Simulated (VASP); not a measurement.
A run of VASP 6.6.1:

File INCAR:

```
  ALGO = Normal
  EDIFF = 1E-6
  ENCUT = 500
  GGA = PE
  GGA_COMPAT = F
  ISIF = 2
  ISMEAR = 0
  LASPH = T
  LCHARG = F
  LREAL = F
  LWAVE = F
  NBANDS = 15
  NELM = 120
  PREC = Accurate
  SIGMA = 0.01
```

The input KPOINTS:

```
k-points
0
Gamma
  6 6 6
```

Contents of POSCAR:

```
CsI
1.0
    0.0000000000      3.9224803843      3.9224803843
    3.9224803843      0.0000000000      3.9224803843
    3.9224803843      3.9224803843      0.0000000000
Cs I
1 1
Direct
    0.0000000000      0.0000000000      0.0000000000
    0.5000000000      0.5000000000      0.5000000000
```

Potentials or basis: VASP PAW PBE potentials, release 64 (Cs_sv, I).

Command:

```sh
$ cat potpaw_PBE.64/Cs_sv/POTCAR potpaw_PBE.64/I/POTCAR > POTCAR
$ mpirun -np 1 vasp_std > vasp.out
```

Hardware: 1 thread of Intel Xeon 8259CL, on a shared host.

Task: How long does it take, and how much memory?

Result: Run time: 39 s on 1 thread of Intel Xeon 8259CL, on a shared host, peak memory 0.25 GiB. Counts: scf iterations 13, k points 16.
